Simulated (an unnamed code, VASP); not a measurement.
BaZnSbF in VASP and in the unnamed code

```
Ba Zn Sb F
1.0
     4.35885    0.00000    0.00000
     0.00000    4.35885    0.00000
     0.00000    0.00000    9.57900
Ba Zn Sb F
2 2 2 2
Direct
  0.00000 0.50000 0.34811
  0.50000 0.00000 0.65189
  0.50000 0.50000 0.00000
  0.00000 0.00000 0.00000
  0.50000 0.00000 0.16827
  0.00000 0.50000 0.83173
  0.50000 0.50000 0.50000
  0.00000 0.00000 0.50000
```

Alike in both runs: functional r2SCAN; k mesh 8 × 8 × 4; occupations fermi-dirac, width 0.1 eV; no spin polarisation.

The unnamed code relaxed the structure, and its values are those at the end. VASP's run is a single point on that final structure, the one shown.

|  | VASP | unnamed code |
| --- | --- | --- |
| version | VASP 6.6.1 | unnamed code |
| potentials or method | VASP PAW PBE potentials, release 64 (Ba_sv, Zn, Sb, F) | PAW plane waves |
| plane-wave cutoff (eV) | 520 | 500 |
| valence electrons in the cell | 68 | 88 |

The unnamed code gave:

```
pressure (GPa)                     : 3.4
rms of the force components (eV/Å) : 0.000
```

**Question.** Which values does VASP return?

**Answer.** Pressure (GPa): 4.2; rms of the force components (eV/Å): 0.034.

VASP's potentials were made for PBE, not for r2SCAN. The functional is the same, so the differences come from potentials, cutoffs and numerics. VASP's potentials hold 68 valence electrons a cell and the unnamed code's 88, so a difference there can come from the potentials and not from the codes. The unnamed code's warnings: stress scf threshold loose.

Spin-orbit coupling is off throughout.

How long it took:

|  | VASP | unnamed code |
| --- | --- | --- |
| wall time | not given | 133 s |
| run on | 1 core | 2 threads |
| processor | Intel Xeon 8259CL | Arm Neoverse V2 |
| launch command | `mpirun -np 1 vasp_std > vasp.out` | `dft run input.yaml --threads 2 --pin off --max-ram 5632MiB --backend cpu --events-out ev --progress --plain --runs-dir out` |

Each run was timed once on a shared host, so it is rough. The unnamed code's time covers its whole relaxation, of 4 steps. The unnamed code was a development build.
